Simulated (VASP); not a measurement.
# K4Zn3BiF12 (a cell with a defect) in VASP: relaxation of the atoms with PBEsol

Aim: the relaxation of the atoms of K4Zn3BiF12 (a cell with a defect) with PBEsol.

All numbers are computed with VASP 6.6.1; they aren't measurements. Logs are shortened: lines on timing, memory, paths and dates and some standing lists are left out, and cuts for length are marked.

## Step 1: The cell of the first run

The cell holds a defect, 40 atoms: a = 8.105 Å, b = 8.105 Å, c = 8.105 Å, α = 90.00°, β = 90.00°, γ = 90.00°.

## Step 2: Relaxation of the atoms, PBEsol

Contents of INCAR:

```
PREC = Accurate ; ENCUT = 520
EDIFF = 1E-7 ; ISMEAR = -1
SIGMA = 0.05 ; LREAL = Auto
LASPH = True ; NELM = 120
ALGO = Normal ; ISIF = 2
LWAVE = False ; LCHARG = False
GGA = PS ; IBRION = 2
NSW = 100 ; EDIFFG = -0.03
ISYM = -1 ; GGA_COMPAT = False
NELMIN = 4
```

Contents of KPOINTS:

```
explicit points
1
Reciprocal
  0.25000000   0.25000000   0.25000000 1
```

Contents of POSCAR:

```
K4Zn3BiF12
1.0
    8.1045260000      0.0000000000      0.0000000000
    0.0000000000      8.1045260000      0.0000000000
    0.0000000000      0.0000000000      8.1045260000
K Bi Zn F
8 2 6 24
Direct
    0.9997960000      0.9979460000      0.0005490000
    0.9945980000      0.0010500000      0.4999490000
    0.9964380000      0.5036090000      0.0011160000
    0.9984710000      0.4985160000      0.5015290000
    0.5025860000      0.9998600000      0.0040760000
    0.5035730000      0.9987560000      0.4978370000
    0.5009200000      0.4976580000      0.0012720000
    0.5017010000      0.5015500000      0.4973080000
    0.2484660000      0.2488800000      0.2525440000
    0.2463860000      0.2494680000      0.7478710000
    0.2509090000      0.7537660000      0.2477990000
    0.2449270000      0.7537500000      0.7501000000
    0.7525300000      0.2515730000      0.2486340000
    0.7478130000      0.2542520000      0.7496940000
    0.7507020000      0.7499330000      0.2491800000
    0.7472050000      0.7543960000      0.7514010000
    0.2489430000      0.2576650000      0.9971580000
    0.2497690000      0.2484730000      0.5015200000
    0.2496920000      0.7493500000      0.0003510000
    0.2480670000      0.7512390000      0.5025590000
    0.7481980000      0.2477450000      0.0004700000
    0.7510550000      0.2495790000      0.4988290000
    0.7466390000      0.7471700000      0.0046740000
    0.7520830000      0.7495350000      0.5036810000
    0.9994770000      0.2550110000      0.2564420000
    0.0010480000      0.2508640000      0.7493600000
    0.9988730000      0.7422780000      0.2491160000
    0.9998540000      0.7540640000      0.7531430000
    0.5020320000      0.2495060000      0.2536430000
    0.4991930000      0.2471210000      0.7497180000
    0.4962130000      0.7524680000      0.2519100000
    0.5000230000      0.7504020000      0.7537310000
    0.2507440000      0.9960670000      0.2473190000
    0.2482800000      0.9988340000      0.7489430000
    0.2495090000      0.5004960000      0.2497250000
    0.2488560000      0.5021310000      0.7498170000
    0.7515910000      0.9978470000      0.2533200000
    0.7521220000      0.0028140000      0.7437660000
    0.7499030000      0.4979350000      0.2512090000
    0.7497910000      0.5022600000      0.7501150000
```

Potentials or basis: VASP PAW PBE potentials, release 64 (K_sv, Bi_d, Zn, F).

Started as:

```
$ cat potpaw_PBE.64/K_sv/POTCAR potpaw_PBE.64/Bi_d/POTCAR potpaw_PBE.64/Zn/POTCAR potpaw_PBE.64/F/POTCAR > POTCAR
$ mpirun -np 1 vasp_std > vasp.out
```

OUTCAR:

```text
PREC = Accurate
   ENCUT = 520
   EDIFF = 1E-7
   ISMEAR = -1
   LREAL = Auto
   LASPH = True
   NELM = 120
   ISIF = 2
   GGA = PS
   IBRION = 2
   NSW = 100
   EDIFFG = -0.03
   ISYM = -1
   NELMIN = 4

 ion  position               nearest neighbor table
   1  1.000  0.998  0.001-  28 2.82  33 2.85  19 2.86  10 3.51   9 3.52
   2  0.995  0.001  0.500-  38 2.79  37 2.81  22 2.82  24 2.83  25 2.85  10 3.50   9 3.51
   3  0.996  0.504  0.001-  27 2.79  23 2.83  39 2.85  40 2.85  28 2.86  17 2.86  10 3.54   9 3.55

   4  0.998  0.499  0.502-  25 2.80  26 2.84  27 2.84  22 2.84  40 2.85  24 2.85  36 2.86  10 3.48
                             9 3.50
   5  0.503  1.000  0.004-  21 2.83  33 2.84  31 2.84  23 2.85  37 2.86   9 3.52  10 3.57
   6  0.504  0.999  0.498-  31 2.82  37 2.82  38 2.83  29 2.84  24 2.85  22 2.86   9 3.51  10 3.55

   7  0.501  0.498  0.001-  17 2.82  23 2.84  21 2.85   9 3.52  10 3.54
   8  0.502  0.502  0.497-  39 2.83  29 2.84  31 2.84  24 2.86   9 3.51  10 3.55
   9  0.248  0.249  0.253-  18 2.02  25 2.02  35 2.04  33 2.05  29 2.06  17 2.07   4 3.50   2 3.51
                             6 3.51   8 3.51   1 3.52   5 3.52   7 3.52   3 3.55
  10  0.246  0.249  0.748-  26 1.99  18 2.00  17 2.02  34 2.03  36 2.05  30 2.05   4 3.48   2 3.50
                             1 3.51   7 3.54   3 3.54   8 3.55   6 3.55   5 3.57
  11  0.251  0.754  0.248-  33 1.96  31 1.99  19 2.01  27 2.04  35 2.05  20 2.06
  12  0.245  0.754  0.750-  28 1.99  34 1.99  20 2.01  19 2.03  36 2.04  32 2.07
  13  0.753  0.252  0.249-  39 2.00  25 2.00  21 2.01  22 2.03  29 2.03  37 2.06
  14  0.748  0.254  0.750-  40 2.01  30 2.02  21 2.03  22 2.03  38 2.04  26 2.05
  15  0.751  0.750  0.249-  23 1.98  37 2.01  27 2.01  39 2.04  24 2.06  31 2.06
  16  0.747  0.754  0.751-  32 2.00  24 2.01  38 2.01  40 2.04  28 2.05  23 2.05
  17  0.249  0.258  0.997-  10 2.02   9 2.07   7 2.82   3 2.86
  18  0.250  0.248  0.502-  10 2.00   9 2.02
  19  0.250  0.749  0.000-  11 2.01  12 2.03   1 2.86
  20  0.248  0.751  0.503-  12 2.01  11 2.06
  21  0.748  0.248  0.000-  13 2.01  14 2.03   5 2.83   7 2.85
  22  0.751  0.250  0.499-  13 2.03  14 2.03   2 2.82   4 2.84   6 2.86
  23  0.747  0.747  0.005-  15 1.98  16 2.05   3 2.83   7 2.84   5 2.85
  24  0.752  0.750  0.504-  16 2.01  15 2.06   2 2.83   4 2.85   6 2.85   8 2.86
  25  0.999  0.255  0.256-  13 2.00   9 2.02   4 2.80   2 2.85
  26  0.001  0.251  0.749-  10 1.99  14 2.05   4 2.84
  27  0.999  0.742  0.249-  15 2.01  11 2.04   3 2.79   4 2.84
  28  1.000  0.754  0.753-  12 1.99  16 2.05   1 2.82   3 2.86
  29  0.502  0.250  0.254-  13 2.03   9 2.06   6 2.84   8 2.84
  30  0.499  0.247  0.750-  14 2.02  10 2.05
  31  0.496  0.752  0.252-  11 1.99  15 2.06   6 2.82   5 2.84   8 2.84
  32  0.500  0.750  0.754-  16 2.00  12 2.07
  33  0.251  0.996  0.247-  11 1.96   9 2.05   5 2.84   1 2.85
  34  0.248  0.999  0.749-  12 1.99  10 2.03
  35  0.250  0.500  0.250-   9 2.04  11 2.05
  36  0.249  0.502  0.750-  12 2.04  10 2.05   4 2.86
  37  0.752  0.998  0.253-  15 2.01  13 2.06   2 2.81   6 2.82   5 2.86
  38  0.752  0.003  0.744-  16 2.01  14 2.04   2 2.79   6 2.83
  39  0.750  0.498  0.251-  13 2.00  15 2.04   8 2.83   3 2.85
  40  0.750  0.502  0.750-  14 2.01  16 2.04   4 2.85   3 2.85

IMPORTANT INFORMATION: All symmetrisations will be switched off!
NOSYMM: (Re-)initialisation of all symmetry stuff for point group C_1.

----------------------------------------------------------------------------------------

                                     Primitive cell

  volume of cell :     532.3324

  direct lattice vectors                    reciprocal lattice vectors
     8.104526000  0.000000000  0.000000000     0.123387845  0.000000000  0.000000000
     0.000000000  8.104526000  0.000000000     0.000000000  0.123387845  0.000000000
     0.000000000  0.000000000  8.104526000     0.000000000  0.000000000  0.123387845

  length of vectors
     8.104526000  8.104526000  8.104526000     0.123387845  0.123387845  0.123387845

  position of ions in fractional coordinates (direct lattice)
     0.999796000  0.997946000  0.000549000
     0.994598000  0.001050000  0.499949000
     0.996438000  0.503609000  0.001116000
     0.998471000  0.498516000  0.501529000
     0.502586000  0.999860000  0.004076000
     0.503573000  0.998756000  0.497837000
[... 32 lines left out ...]
     0.749903000  0.497935000  0.251209000
     0.749791000  0.502260000  0.750115000

  ion indices of the primitive-cell ions
   primitive index   ion index
                 1           1
                 2           2
                 3           3
                 4           4
                 5           5
                 6           6
[... 32 lines left out ...]
                39          39
                40          40

----------------------------------------------------------------------------------------

 KPOINTS: explicit points

Read explicit list of k-points.

 Found      1 k-points:

 Following reciprocal coordinates:
            Coordinates               Weight
  0.250000  0.250000  0.250000      1.000000
   k-points           NKPTS =      1   k-points in BZ     NKDIM =      1   number of bands    NBANDS=    205
   number of dos      NEDOS =    301   number of ions     NIONS =     40
   total plane-waves  NPLWV = 216000
   dimension x,y,z NGX =    60 NGY =   60 NGZ =   60
   dimension x,y,z NGXF=   120 NGYF=  120 NGZF=  120
   ions per type =               8   2   6  24
   NGX,Y,Z   is equivalent  to a cutoff of  12.31, 12.31, 12.31 a.u.
   NGXF,Y,Z  is equivalent  to a cutoff of  24.62, 24.62, 24.62 a.u.
 SYSTEM =  unknown system
   PREC   = accura    normal or accurate (medium, high low for compatibility)
   ISTART =      0    job   : 0-new  1-cont  2-samecut
   ICHARG =      2    charge: 1-file 2-atom 10-const
   ISPIN  =      1    spin polarized calculation?
   LNONCOLLINEAR =      F non collinear calculations
   LSORBIT =      F    spin-orbit coupling
   LASPH  =      T    aspherical Exc in radial PAW
   ENCUT  =  520.0 eV  38.22 Ry    6.18 a.u.  15.07 15.07 15.07*2*pi/ulx,y,z
   NELM   =    120;   NELMIN=  4; NELMDL= -5     # of ELM steps
   EDIFF  = 0.1E-06   stopping-criterion for ELM
   LREAL  =      T    real-space projection
   EDIFFG = -.3E-01   stopping-criterion for IOM
   NSW    =    100    number of steps for IOM
   IBRION =      2    ionic relax: 0-MD 1-quasi-New 2-CG
   NFREE  =      1    steps in history (QN), initial steepest desc. (CG)
   ISIF   =      2    stress and relaxation
   ISYM   =     -1    0-nonsym 1-usesym 2-fastsym
   POTIM  = 0.5000    time-step for ionic-motion
   TEBEG  =    0.0;   TEEND  =   0.0 temperature during run
   PSTRESS=    0.0 pullay stress
   NELECT =     342.0000    total number of electrons
   NUPDOWN=      -1.0000    fix difference up-down
   EMIN   =  10.00;   EMAX   =-10.00  energy-range for DOS
   EFERMI =   0.00;   METHOD = LEGACY
   ISMEAR =    -1;   SIGMA  =   0.05  broadening in eV -4-tet -1-fermi 0-gaus
   EFERMI_NEDOS =   21; number of points for ismear=-14 and -15
   IALGO  =     38    algorithm
   IMIX   =      4    mixing-type and parameters
     AMIX     =   0.40;   BMIX     =  1.00
     AMIX_MAG =   1.60;   BMIX_MAG =  1.00
  volume/ion in A,a.u.               =      13.31        89.81
  Fermi-wavevector in a.u.,A,eV,Ry     =   1.412611  2.669448 27.150015  1.995470
  Thomas-Fermi vector in A             =   2.534342
   LORBIT       =      0    0 simple, 1 ext, 2 COOP (PROOUT), +10 PAW based schemes
   GGA     = PS    functional components
   LHFCALC =     F    Hartree Fock is set to
   AEXX    =    0.0000 exact exchange contribution
   IVDW    =     0    specifies the selected vdW correction
   LEPSILON=     F    determine dielectric tensor
   LRPA    =     F    only Hartree local field effects (RPA)
 conjugate gradient relaxation of ions
 non-spin polarized calculation
  energy-cutoff  :      520.00
  volume of cell :      532.33
 maximum number of plane-waves:     14330
 NGX is ok and might be reduce to    60

--------------------------------------- Ionic step        1  -------------------------------------------

 number of electron     341.9999924 magnetization

 Free energy of the ion-electron system (eV)
  ---------------------------------------------------
  ext. energy  EPLUGINS =         0.00000000
  ---------------------------------------------------
  free energy    TOTEN  =      -161.95797121 eV

  energy without entropy =     -161.95530111  energy(sigma->0) =     -161.95663616

------------------------ aborting loop because EDIFF is reached ----------------------------------------

  FORCE on cell =-STRESS in cart. coord.  units (eV):
  Direction    XX          YY          ZZ          XY          YZ          ZX
  --------------------------------------------------------------------------------------
  -------------------------------------------------------------------------------------
  Total       60.0218400     57.6231178     61.9972518     -1.2415630      0.3539248      0.0295181
  in kB      180.6496098    173.4301003    186.5950684     -3.7367709      1.0652185      0.0888415
  external PRESSURE =     180.2249262 kB  Pullay stress =       0.0000000 kB
[... 203 lines left out ...]
  FREE ENERGIE OF THE ION-ELECTRON SYSTEM (eV)
  ---------------------------------------------------
  free  energy   TOTEN  =      -163.8888320523 eV

  energy  without entropy=     -163.8252736848  energy(sigma->0) =     -163.85705287

[... ionic steps 4 to 70 ...]

--------------------------------------- Ionic step       71  -------------------------------------------

 number of electron     341.9999995 magnetization

------------------------ aborting loop because EDIFF is reached ----------------------------------------
[... 143 lines left out ...]
--------------------------------------- Ionic step       73  -------------------------------------------

 number of electron     341.9999990 magnetization

 Free energy of the ion-electron system (eV)
  ---------------------------------------------------
  ext. energy  EPLUGINS =         0.00000000
  ---------------------------------------------------
  free energy    TOTEN  =      -170.74973797 eV

  energy without entropy =     -170.74973767  energy(sigma->0) =     -170.74973782

 E-fermi :   3.7784     XC(G=0): -10.3738

 val. band max:        2.9667292966   @ k =   0.2500   0.2500   0.2500
 cond. band min:       4.5902339579   @ k =   0.2500   0.2500   0.2500
 fundamental gap:      1.6235046613
 Fermi energy:         3.7784381865

 k-point     1 :       0.2500    0.2500    0.2500
  band No.  band energies     occupation
      1     -26.8733      2.00000
      2     -26.7290      2.00000
      3     -26.6626      2.00000
      4     -26.5986      2.00000
      5     -26.4865      2.00000
      6     -26.4239      2.00000
[... 175 lines left out ...]
    182       7.9906      0.00000
    183       8.6531      0.00000
 [bands above 183 left out]

------------------------ aborting loop because EDIFF is reached ----------------------------------------

  FORCE on cell =-STRESS in cart. coord.  units (eV):
  Direction    XX          YY          ZZ          XY          YZ          ZX
  --------------------------------------------------------------------------------------
  -------------------------------------------------------------------------------------
  Total       23.0180151     23.3667136     17.4249967     -4.0501396      0.3197695      0.1370879
  in kB       69.2780401     70.3275289     52.4445577    -12.1898319      0.9624202      0.4125977
  external PRESSURE =      64.0167089 kB  Pullay stress =       0.0000000 kB
[... 55 lines left out ...]
  FREE ENERGIE OF THE ION-ELECTRON SYSTEM (eV)
  ---------------------------------------------------
  free  energy   TOTEN  =      -170.7497379722 eV

  energy  without entropy=     -170.7497376653  energy(sigma->0) =     -170.74973782

 reached required accuracy - stopping structural energy minimisation
```

Wall time 2.5 h (1 thread of Intel Xeon Platinum 8488C (Sapphire Rapids), shared host); peak memory 0.61 GiB.

What came out:

* Free energy: -170.7497 eV
* Energy gained by relaxing: 219.8 meV/atom
* Ionic steps: 73
* Pressure after relaxing: 6.4 GPa
* Largest force after relaxing: 0.029 eV/Å
* Band gap on the k mesh: 1.62 eV

Forces on the atoms (eV/Å):
```
K    0.017  0.014  0.004
K   -0.012 -0.011  0.017
K   -0.007  0.005 -0.006
K   -0.003  0.013  0.005
K   -0.002  0.001 -0.004
K    0.002 -0.003  0.006
K   -0.002 -0.010 -0.009
K    0.011  0.001  0.004
Bi  -0.001  0.005  0.002
Bi   0.003  0.005 -0.008
Zn  -0.005 -0.011 -0.003
Zn   0.002 -0.008  0.001
Zn   0.003  0.002  0.006
Zn   0.007 -0.006 -0.007
Zn   0.003  0.003  0.000
Zn   0.002 -0.005  0.006
F   -0.009  0.002  0.000
F    0.019 -0.008  0.008
F   -0.003  0.017 -0.001
F    0.002 -0.004  0.003
F   -0.021  0.003 -0.001
F    0.004 -0.007  0.004
F   -0.004 -0.008 -0.004
F   -0.012  0.016 -0.002
F    0.003  0.003  0.006
F    0.000  0.005 -0.002
F    0.010 -0.007  0.010
F    0.003 -0.003 -0.010
F    0.010  0.006 -0.027
F    0.002 -0.002  0.014
F   -0.002 -0.012 -0.002
F   -0.001 -0.004  0.003
F   -0.003  0.006  0.002
F   -0.002 -0.002  0.005
F   -0.019  0.007 -0.020
F    0.019  0.003  0.008
F   -0.003  0.000 -0.006
F    0.001  0.001  0.001
F   -0.003  0.002 -0.009
F   -0.008 -0.008  0.005
```

The path:
```csv
step,energy change (eV),largest force (eV/Å),pressure (GPa)
1,0.0000,4.2979,18.02
3,-1.9309,1.2654,15.52
5,-2.2077,1.5986,15.41
7,-2.8377,1.8031,15.46
9,-3.3084,2.8288,15.02
11,-3.9720,2.9161,13.96
13,-4.1932,3.6742,13.34
15,-5.3136,2.1769,11.27
17,-6.5064,1.1238,10.32
19,-7.0277,1.1117,9.71
21,-7.4857,0.5792,9.02
23,-7.6333,0.5772,8.91
25,-7.7252,0.3966,8.80
27,-7.8151,0.4896,8.61
29,-7.9347,0.3155,8.33
31,-8.0401,0.4600,8.12
33,-8.1935,0.3424,7.84
35,-8.2982,0.3370,7.53
37,-8.4275,0.3637,7.05
39,-8.5256,0.2692,6.68
41,-8.5858,0.1946,6.57
43,-8.6264,0.1624,6.53
45,-8.6609,0.1617,6.57
47,-8.6877,0.1603,6.63
49,-8.7071,0.1131,6.65
51,-8.7249,0.1226,6.65
53,-8.7407,0.1168,6.61
55,-8.7547,0.0904,6.52
57,-8.7631,0.0994,6.48
59,-8.7710,0.0857,6.44
61,-8.7780,0.0547,6.38
63,-8.7818,0.0490,6.37
65,-8.7851,0.0543,6.38
67,-8.7876,0.0329,6.38
69,-8.7898,0.0320,6.39
71,-8.7909,0.0342,6.40
73,-8.7918,0.0293,6.40
```

Final structure:
```xyz
40
Lattice="8.1045 0.0000 0.0000 0.0000 8.1045 0.0000 0.0000 0.0000 8.1045" Properties=species:S:1:pos:R:3 pbc="T T T"
K     7.9063    7.9717    8.0886
K     0.1666    7.9297    4.0453
K     8.0146    4.3952    0.0230
K     7.8126    3.9527    4.0570
K     4.0818    7.7669    8.1044
K     4.0626    8.0140    4.0474
K     4.7249    4.0576    0.0092
K     3.9271    4.0390    4.0362
Bi    2.0081    2.0727    1.6125
Bi    2.0361    2.0959    6.4737
Zn    1.9916    6.0187    2.0033
Zn    1.9820    6.0216    6.1000
Zn    6.1128    1.9516    2.0309
Zn    6.1202    1.9527    6.0868
Zn    6.0393    6.0574    2.0732
Zn    6.0342    6.0548    6.0336
F     2.4269    3.7280    0.0188
F     2.3484    1.8709    4.0125
F     1.8473    6.2892    0.0003
F     2.1330    6.0841    4.0574
F     6.6471    2.1054    0.0130
F     5.7041    2.0658    4.0630
F     6.1042    6.1339    0.0026
F     5.9450    5.9814    4.0526
F     8.0006    1.7435    2.4146
F     8.0118    1.7277    5.6994
F     8.0149    6.3316    2.0324
F     8.0048    6.3621    6.0647
F     4.2632    1.9344    1.4483
F     4.2922    1.9140    6.7454
F     4.0289    5.7727    1.9402
F     4.0208    5.7517    6.1653
F     2.2924    7.9604    2.0779
F     2.2993    7.9678    6.0097
F     1.3685    4.2114    2.2707
F     1.2738    4.2273    5.9150
F     5.8845    8.0430    2.0461
F     5.8714    8.0411    6.0575
F     6.2138    4.0188    2.0546
F     6.2160    4.0187    6.0676
```

Caveat: the PAW data sets were made with another functional, which shifts forces and pressure a little; spin-orbit coupling is left out, which moves the levels of the heavy elements.
